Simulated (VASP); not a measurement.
Write the native input for VASP 6.6.1 that does the following.

```yaml
Task: single point
Functional: PBE
Dispersion: D3(BJ)
Potentials_or_basis: VASP PAW PBE potentials, release 64 (In_d, As)
Cutoff: 400 eV
k_mesh: 6 × 6 × 1
Occupations: gaussian, width 0.05 eV
Spin: no spin polarisation
Dipole_correction: yes
Further_INCAR_settings: ALGO = Normal; EDIFF = 1e-06; NBANDS = 26; NELMDL = -8
```

The structure of InAs lies in POSCAR:

```
InAs
1.0
    4.3353547912      0.0000000000      0.0000000000
   -2.1676773956      3.7545273836      0.0000000000
    0.0000000000      0.0000000000     18.8390652132
In As
2 2
Direct
    0.3333333333      0.6666666667      0.2744049425
    0.1111111111      1.2222222222      0.5403168946
    0.6666666667      0.3333333333      0.2388653550
    0.4444444444      0.8888888889      0.5047773071
```

These files were run (other wordings do the same):

INCAR

```
  PREC = Accurate
  ENCUT = 400
  EDIFF = 1E-6
  ISMEAR = 0
  SIGMA = 0.05
  LREAL = F
  LASPH = T
  NELM = 120
  ALGO = Normal
  ISIF = 2
  LWAVE = F
  LCHARG = T
  LDIPOL = T
  IDIPOL = 3
  DIPOL = 0.5 0.5 0.390
  GGA = PE
  IVDW = 12
  LELF = T
  LVHAR = T
  LVACPOTAV = T
  NBANDS = 26
  GGA_COMPAT = F
  NELMDL = -8
```

KPOINTS

```
Automatic mesh
0
Gamma
  6 6 1
```

Potentials or basis: VASP PAW PBE potentials, release 64 (In_d, As).

Launch:

```sh
$ cat potpaw_PBE.64/In_d/POTCAR potpaw_PBE.64/As/POTCAR > POTCAR
$ mpirun -np 1 vasp_std > vasp.out
```

It gave:

```json
{
 "Largest force": "0.160 eV/Å",
 "Band gap on the k mesh": "0.07 eV, direct",
 "Dispersion energy per atom": "-0.167 eV"
}
```

Caveat: spin-orbit coupling is left out, which moves the levels of the heavy elements.

Run time: 60 s on 1 thread of AMD EPYC 9R45 96-Core Processor (Zen 5), with other jobs on the host, peak memory 0.3 GiB.
